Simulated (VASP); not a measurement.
# BP (P1) in VASP: relaxation of the atoms with LDA

Aim: the relaxation of the atoms of BP with LDA.

Program: VASP 6.6.1. These are calculated values, not measurements. Logs are shortened: lines on timing, memory, paths and dates and some standing lists are left out, and cuts for length are marked.

### 1 The cell of the first run

The typed cell holds 2 atoms: a = 3.209 Å, b = 3.209 Å, c = 3.209 Å, α = 60.00°, β = 60.00°, γ = 60.00°.

### 2 Relaxation of the atoms, LDA, collinear spin (atoms moved at random)

INCAR reads:

```
  PREC = Accurate
  ENCUT = 450
  EDIFF = 1E-7
  ISMEAR = 1
  SIGMA = 0.05
  LREAL = F
  LASPH = T
  NELM = 200
  ALGO = Normal
  ISIF = 2
  LWAVE = F
  LCHARG = F
  ISPIN = 2
  MAGMOM = 0.5 0
  LORBIT = 11
  GGA = CA
  IBRION = 2
  NSW = 60
  EDIFFG = -0.01
  GGA_COMPAT = F
  NELMIN = 4
  KPAR = 4
```

KPOINTS reads:

```
regular mesh
0
Gamma
  8 8 8
```

POSCAR reads:

```
BP
1.0
    3.2088505700      0.0000000000      0.0000000000
    1.6044252850      2.7789461106      0.0000000000
    1.6044252850      0.9263153702      2.6200155191
P B
1 1
Direct
    0.7460070000      0.7649360000      0.7478420000
    0.9946080000      0.9849000000      0.0509460000
```

Potentials or basis: VASP PAW LDA potentials, release 64 (P, B).

Launch:

```
$ cat potpaw_LDA.64/P/POTCAR potpaw_LDA.64/B/POTCAR > POTCAR
$ mpirun -np 4 vasp_std > vasp.out
```

OUTCAR:

```text
PREC = Accurate
   ENCUT = 450
   EDIFF = 1E-7
   ISMEAR = 1
   LREAL = F
   LASPH = T
   NELM = 200
   ISIF = 2
   ISPIN = 2
   LORBIT = 11
   GGA = CA
   IBRION = 2
   NSW = 60
   EDIFFG = -0.01
   NELMIN = 4

 ion  position               nearest neighbor table
   1  0.746  0.765  0.748-   2 1.83   2 1.97   2 2.03   2 2.05
   2  0.995  0.985  0.051-   1 1.83   1 1.97   1 2.03   1 2.05

  LATTYP: Found a face centered cubic cell.
 ALAT       =     4.5379999958

  Lattice vectors:

 A1 = (   3.2088505700,   0.0000000000,   0.0000000000)
 A2 = (   1.6044252850,   2.7789461106,   0.0000000000)
 A3 = (   1.6044252850,   0.9263153702,   2.6200155191)

Analysis of symmetry for initial positions (statically):
=====================================================================
 Subroutine PRICEL returns:
 Original cell was already a primitive cell.

 Routine SETGRP: Setting up the symmetry group for a
 face centered cubic supercell.

 Subroutine GETGRP returns: Found  1 space group operations
 (whereof  1 operations were pure point group operations)
 out of a pool of 48 trial point group operations.

The static configuration has the point symmetry C_1 .

Analysis of symmetry for dynamics (positions and initial velocities):
=====================================================================
 Subroutine PRICEL returns:
 Original cell was already a primitive cell.

 Routine SETGRP: Setting up the symmetry group for a
 face centered cubic supercell.

 Subroutine GETGRP returns: Found  1 space group operations
 (whereof  1 operations were pure point group operations)
 out of a pool of 48 trial point group operations.

The dynamic configuration has the point symmetry C_1 .

Analysis of structural, dynamic, and magnetic symmetry:
=====================================================================
 Subroutine PRICEL returns:
 Original cell was already a primitive cell.

 Routine SETGRP: Setting up the symmetry group for a
 face centered cubic supercell.

 Subroutine GETGRP returns: Found  1 space group operations
 (whereof  1 operations were pure point group operations)
 out of a pool of 48 trial point group operations.

The overall configuration has the point symmetry C_1 .

 Subroutine INISYM returns: Found  1 space group operations
 (whereof  1 operations are pure point group operations),
 and found     1 'primitive' translations

----------------------------------------------------------------------------------------

                                     Primitive cell

  volume of cell :      23.3633

  direct lattice vectors                    reciprocal lattice vectors
     3.208850570  0.000000000  0.000000000     0.311638070 -0.179924324 -0.127225710
     1.604425285  2.778946111  0.000000000     0.000000000  0.359848648 -0.127225710
     1.604425285  0.926315370  2.620015519     0.000000000  0.000000000  0.381677129

  length of vectors
     3.208850570  3.208850570  3.208850570     0.381677129  0.381677129  0.381677129

  position of ions in fractional coordinates (direct lattice)
     0.746007000  0.764936000  0.747842000
     0.994608000  0.984900000  0.050946000

  ion indices of the primitive-cell ions
   primitive index   ion index
                 1           1
                 2           2

----------------------------------------------------------------------------------------

 KPOINTS: regular mesh

Automatic generation of k-mesh.
 Grid dimensions read from file:
 generate k-points for:    8    8    8

 Generating k-lattice:

  Cartesian coordinates                     Fractional coordinates (reciprocal lattice)
     0.038954759 -0.022490540 -0.015903214     0.125000000  0.000000000  0.000000000
     0.000000000  0.044981081 -0.015903214     0.000000000  0.125000000  0.000000000
     0.000000000  0.000000000  0.047709641     0.000000000  0.000000000  0.125000000

  Length of vectors
     0.047709641  0.047709641  0.047709641

  Shift w.r.t. Gamma in fractional coordinates (k-lattice)
     0.000000000  0.000000000  0.000000000

 Subroutine IBZKPT returns following result:
 ===========================================

 Found    260 irreducible k-points:

 Following reciprocal coordinates:
            Coordinates               Weight
  0.000000  0.000000  0.000000      1.000000
  0.125000 -0.000000 -0.000000      2.000000
  0.000000  0.125000  0.000000      2.000000
  0.000000  0.000000  0.125000      2.000000
  0.125000  0.125000  0.125000      2.000000
  0.250000 -0.000000 -0.000000      2.000000
[... 16 lines left out ...]
  0.125000 -0.000000  0.250000      2.000000
  0.125000  0.125000 -0.125000      2.000000
 [... further k-points ...]
   k-points           NKPTS =    260   k-points in BZ     NKDIM =    260   number of bands    NBANDS=      8
   number of dos      NEDOS =    301   number of ions     NIONS =      2
   total plane-waves  NPLWV =  13824
   dimension x,y,z NGX =    24 NGY =   24 NGZ =   24
   dimension x,y,z NGXF=    48 NGYF=   48 NGZF=   48
   ions per type =               1   1
   NGX,Y,Z   is equivalent  to a cutoff of  12.43, 12.43, 12.43 a.u.
   NGXF,Y,Z  is equivalent  to a cutoff of  24.87, 24.87, 24.87 a.u.
 SYSTEM =  unknown system
   PREC   = accura    normal or accurate (medium, high low for compatibility)
   ISTART =      0    job   : 0-new  1-cont  2-samecut
   ICHARG =      2    charge: 1-file 2-atom 10-const
   ISPIN  =      2    spin polarized calculation?
   LNONCOLLINEAR =      F non collinear calculations
   LSORBIT =      F    spin-orbit coupling
   LASPH  =      T    aspherical Exc in radial PAW
   ENCUT  =  450.0 eV  33.07 Ry    5.75 a.u.   5.55  5.55  5.55*2*pi/ulx,y,z
   NELM   =    200;   NELMIN=  4; NELMDL= -5     # of ELM steps
   EDIFF  = 0.1E-06   stopping-criterion for ELM
   LREAL  =      F    real-space projection
   EDIFFG = -.1E-01   stopping-criterion for IOM
   NSW    =     60    number of steps for IOM
   IBRION =      2    ionic relax: 0-MD 1-quasi-New 2-CG
   NFREE  =      1    steps in history (QN), initial steepest desc. (CG)
   ISIF   =      2    stress and relaxation
   ISYM   =      2    0-nonsym 1-usesym 2-fastsym
   POTIM  = 0.5000    time-step for ionic-motion
   TEBEG  =    0.0;   TEEND  =   0.0 temperature during run
   PSTRESS=    0.0 pullay stress
   NELECT =       8.0000    total number of electrons
   NUPDOWN=      -1.0000    fix difference up-down
   EMIN   =  10.00;   EMAX   =-10.00  energy-range for DOS
   EFERMI =   0.00;   METHOD = LEGACY
   ISMEAR =     1;   SIGMA  =   0.05  broadening in eV -4-tet -1-fermi 0-gaus
   EFERMI_NEDOS =   21; number of points for ismear=-14 and -15
   IALGO  =     38    algorithm
   IMIX   =      4    mixing-type and parameters
     AMIX     =   0.40;   BMIX     =  1.00
     AMIX_MAG =   1.60;   BMIX_MAG =  1.00
  volume/ion in A,a.u.               =      11.68        78.83
  Fermi-wavevector in a.u.,A,eV,Ry     =   1.145320  2.164342 17.847562  1.311759
  Thomas-Fermi vector in A             =   2.282009
   LORBIT       =     11    0 simple, 1 ext, 2 COOP (PROOUT), +10 PAW based schemes
   GGA     = CA    functional components
   LHFCALC =     F    Hartree Fock is set to
   AEXX    =    0.0000 exact exchange contribution
   IVDW    =     0    specifies the selected vdW correction
   LEPSILON=     F    determine dielectric tensor
   LRPA    =     F    only Hartree local field effects (RPA)
 conjugate gradient relaxation of ions
 spin polarized calculation
 Methfessel and Paxton  Order N= 1 SIGMA  =   0.05
  energy-cutoff  :      450.00
  volume of cell :       23.36
 maximum number of plane-waves:       531
 NGX is ok and might be reduce to    24
   NGX = 11   NGY = 11   NGZ = 11

--------------------------------------- Ionic step        1  -------------------------------------------

 number of electron       8.0000000 magnetization      -0.0036222

 number of electron       8.0000000 magnetization       0.0003938

 Free energy of the ion-electron system (eV)
  ---------------------------------------------------
  ext. energy  EPLUGINS =         0.00000000
  ---------------------------------------------------
  free energy    TOTEN  =       -14.15977784 eV

  energy without entropy =      -14.15979169  energy(sigma->0) =      -14.15978245

------------------------ aborting loop because EDIFF is reached ----------------------------------------

  FORCE on cell =-STRESS in cart. coord.  units (eV):
  Direction    XX          YY          ZZ          XY          YZ          ZX
  --------------------------------------------------------------------------------------
  -------------------------------------------------------------------------------------
  Total       -1.0919246     -1.2742349      1.0282324     -0.1012586      0.1423946     -0.1577563
  in kB      -74.8806773    -87.3829270     70.5128699     -6.9439900      9.7649646    -10.8184180
  external PRESSURE =     -30.5835781 kB  Pullay stress =       0.0000000 kB
[... 175 lines left out ...]
--------------------------------------- Ionic step        6  -------------------------------------------

 number of electron       8.0000000 magnetization      -0.0000000

 number of electron       8.0000000 magnetization       0.0000000

 Free energy of the ion-electron system (eV)
  ---------------------------------------------------
  ext. energy  EPLUGINS =         0.00000000
  ---------------------------------------------------
  free energy    TOTEN  =       -14.38462611 eV

  energy without entropy =      -14.38464328  energy(sigma->0) =      -14.38463183

 E-fermi :   7.4496     XC(G=0): -11.0877

 val. band max:        7.4101282100   @ k =   0.0000   0.0000   0.0000
 cond. band min:       8.6240423538   @ k =   0.3750   0.3750  -0.0000
 fundamental gap:      1.2139141438
 Fermi energy:         7.4496155614

 spin component 1

 k-point     1 :       0.0000    0.0000    0.0000
  band No.  band energies     occupation
      1      -7.9835      1.00000
      2       7.4033      1.01556
      3       7.4082      0.99706
      4       7.4101      0.98738
      5      10.7831      0.00000
      6      10.7844      0.00000
      7      10.7877      0.00000
      8      14.7758      0.00000
[... 243 lines left out ...]
 k-point    24 :       0.1250    0.1250   -0.1250
  band No.  band energies     occupation
      1      -6.9641      1.00000
      2       3.6369      1.00000
      3       5.4975      1.00000
      4       5.9024      1.00000
      5      10.4316      0.00000
      6      13.0320      0.00000
      7      13.4239      0.00000
      8      14.4327      0.00000

 [... further k-points ...]

 spin component 2

 k-point     1 :       0.0000    0.0000    0.0000
  band No.  band energies     occupation
      1      -7.9835      1.00000
      2       7.4033      1.01556
      3       7.4082      0.99706
      4       7.4101      0.98738
      5      10.7831      0.00000
      6      10.7844      0.00000
      7      10.7877      0.00000
      8      14.7758      0.00000
[... 282 lines left out ...]
  FREE ENERGIE OF THE ION-ELECTRON SYSTEM (eV)
  ---------------------------------------------------
  free  energy   TOTEN  =       -14.3846261073 eV

  energy  without entropy=      -14.3846432829  energy(sigma->0) =      -14.38463183

 reached required accuracy - stopping structural energy minimisation

 total charge

# of ion       s       p       d       tot
------------------------------------------
    1        0.994   1.582   0.000   2.576
    2        0.660   1.281   0.000   1.941
--------------------------------------------------
tot          1.654   2.862   0.000   4.517

 magnetization (x)

# of ion       s       p       d       tot
------------------------------------------
    1       -0.000   0.000   0.000   0.000
    2       -0.000  -0.000   0.000  -0.000
--------------------------------------------------
tot         -0.000  -0.000   0.000  -0.000
```

Wall time 89 s (4 MPI ranks of Oxide Virtual Turin-like, shared host); peak memory 0.15 GiB.

What came out:

| Item | Value |
| --- | --- |
| Free energy | -14.3846 eV |
| Energy gained by relaxing | 112.4 meV/atom |
| Ionic steps | 6 |
| Pressure after relaxing | -5.3 GPa |
| Largest force after relaxing | 0.008 eV/Å |
| Band gap on the k mesh | 1.21 eV (least direct gap 3.37 eV) |
| Net moment | 0.00 μB per cell |
| Valence electrons inside the program's atomic spheres | P 2.58; B 1.94 |

Forces in eV/Å, atoms in the order of the input:
```
P    0.003  0.001  0.007
B   -0.003 -0.001 -0.007
```

The path:
```tsv
step	energy change (eV)	largest force (eV/Å)	pressure (GPa)
1	0.0000	3.2546	-3.06
2	-0.0094	2.2559	-3.39
3	-0.2220	0.3312	-5.24
4	-0.2237	0.2080	-5.26
5	-0.2248	0.0243	-5.27
6	-0.2248	0.0079	-5.27
```

Final structure:
```
P B
1.0
     3.20885    0.00000    0.00000
     1.60443    2.77895    0.00000
     1.60443    0.92632    2.62002
P B
1 1
Cartesian
  4.8371 2.8013 2.0287
  4.8373 2.8013 0.0641
```

Caveat: the cell differs from its parent crystal (atoms moved at random).
